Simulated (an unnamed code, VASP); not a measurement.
**SiC in VASP and in the unnamed code**

```
CELL_PARAMETERS angstrom
-3.07600 0.00000 0.00000
-1.53800 -2.66389 0.00000
-1.15350 -0.66597 10.09600
ATOMIC_POSITIONS crystal
Si 0.16990 0.16990 0.65375
Si 0.29490 0.29490 0.15375
Si 0.44073 0.44073 0.90375
Si 0.56573 0.56573 0.40375
C 0.12177 0.12177 0.84625
C 0.24677 0.24677 0.34625
C 0.64260 0.64260 0.09625
C 0.51760 0.51760 0.59625
```

Alike in both runs: task single point; functional r2SCAN; k mesh 8 × 8 × 3; occupations gaussian, width 0.05 eV; no spin polarisation.

```csv
,VASP,unnamed code
version,VASP 6.6.1,unnamed code
potentials or method,"VASP PAW PBE potentials, release 64 (Si, C)","scalar-relativistic, plane waves, PAW"
plane-wave cutoff (eV),520,500
valence electrons in the cell,32,32
```

```csv
,VASP,unnamed code,unnamed code less VASP
gap on the k mesh at the Fermi level (eV),0.37,0.38,+0.005
least direct gap on the mesh (eV),1.31,1.31,+0.006
pressure (GPa),-1.3,-1.1,+0.15
"traceless stress, the component that is largest in VASP (GPa)",4.25,4.21,-0.040
rms of the force components (eV/Å),0.531,0.531,+0.0010
```

VASP's potentials were made for PBE, not for r2SCAN. Atom by atom the forces differ by 0.006 eV/Å (rms over components). With one functional, cell and mesh, what is left measures potentials, basis and numerics.

Cost of the runs:

|  | VASP | unnamed code |
| --- | --- | --- |
| wall time | not given | 26 s |
| run on | 1 core | 2 threads |
| processor | AMD EPYC 7R13 (Zen 3) | Intel Xeon at 2.5 GHz (Skylake/Cascade Lake) |
| launch command | `mpirun -np 1 vasp_std > vasp.out` | `dft run input.yaml --threads 2 --pin off --max-ram 5120MiB --backend cpu --events-out ev --progress --plain --runs-dir out` |

Each time is that of a single run on a shared host, so it is rough. A time includes anything else that the run computed. The unnamed code was a development build.
